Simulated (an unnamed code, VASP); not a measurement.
This is a calculation of GaN for the unnamed code.

input

```
crystal:
  lattice:
    - [0.0, 2.135235, 2.135235]
    - [2.135235, 0.0, 2.135235]
    - [2.135235, 2.135235, 0.0]
  atoms:
    - { symbol: Ga, position: [0.0, 0.0, 0.0] }
    - { symbol: "N", position: [0.5, 0.5, 0.5] }
hamiltonian:
  xc: { exchange: pbe, correlation: pbe, exx: { coeff: 0.25, omega: 0.3 } }
  pseudopotentials: { kind: paw }
kpoints:
  mp_grid: { grid: [6, 6, 6] }
scf:
  occupations: { method: fermi_dirac, width: 0.05 }
output:
  forces: true
  stress: true
  eigenvalues: true
relax:
  f_tol: 0.01
  max_steps: 40
  cell: { stress_tol: 0.05 }
```

Question: Set up the same calculation for VASP 6.6.1. Potentials there: VASP PAW PBE potentials, release 64 (Ga_d, N).

Answer: As run (the cutoff follows the program's own potentials):

Contents of POSCAR:

```
GaN
1.0
    0.0000000000      2.1352350000      2.1352350000
    2.1352350000      0.0000000000      2.1352350000
    2.1352350000      2.1352350000      0.0000000000
Ga N
1 1
Direct
    0.0000000000      0.0000000000      0.0000000000
    0.5000000000      0.5000000000      0.5000000000
```

File INCAR.step1:

```
  PREC = Accurate
  ENCUT = 600
  EDIFF = 1E-5
  ISMEAR = -1
  SIGMA = 0.05
  LREAL = F
  LASPH = T
  NELM = 80
  ALGO = Normal
  LWAVE = T
  LCHARG = F
  GGA = PE
  NBANDS = 16
```

The input INCAR.step2:

```
  PREC = Accurate
  ENCUT = 600
  EDIFF = 1E-6
  ISMEAR = -1
  SIGMA = 0.05
  LREAL = F
  LASPH = T
  NELM = 80
  ALGO = Normal
  ISIF = 3
  LWAVE = F
  LCHARG = F
  GGA = PE
  LHFCALC = T
  AEXX = 0.25
  HFSCREEN = 0.3
  PRECFOCK = Normal
  IBRION = 2
  NSW = 60
  EDIFFG = -0.01
  ISTART = 1
```

Contents of KPOINTS:

```
Automatic mesh
0
Gamma
  6 6 6
```

Potentials or basis: VASP PAW PBE potentials, release 64 (Ga_d, N).

Command:

```bash
$ cat potpaw_PBE.64/Ga_d/POTCAR potpaw_PBE.64/N/POTCAR > POTCAR
$ cp INCAR.step1 INCAR
$ mpirun -np 1 vasp_std > vasp.out
$ cp INCAR.step2 INCAR
$ mpirun -np 1 vasp_std > vasp.out
```

Both were run:

|  | VASP | unnamed code | unnamed code less VASP |
| --- | --- | --- | --- |
| gap on the k mesh at the Fermi level, each at its own relaxed structure (eV) | 1.67 | 1.71 | +0.037 |
| relaxed volume (Å³/atom) | 9.37 | 9.34 | -0.034 |
| relaxed length of the cell vector where the two differ most in proportion (Å) | 2.982 | 2.978 | -0.0036 |

VASP's potentials were made for PBE, not for PBE-based screened hybrid.

The k mesh is coarse, so the values compare programs but aren't converged. Noted on the unnamed code's run: the plane-wave basis is chosen anew once the cell has moved, so the energies of steps on either side of that aren't comparable.

Cost of the runs:

|  | unnamed code | VASP |
| --- | --- | --- |
| wall time | 114 s | not given |
| run on | 2 threads | 1 core |
| processor | AMD EPYC 7R13 (Zen 3) | Intel Xeon Platinum 8259CL (Skylake/Cascade Lake) |
| GPUs | 1 NVIDIA H100 GPU | none |
| launch command | not recorded | `mpirun -np 1 vasp_std > vasp.out` |

Each run was timed once on a shared host, so it is rough. The unnamed code's time covers its whole relaxation, of 7 steps. The unnamed code was a development build.
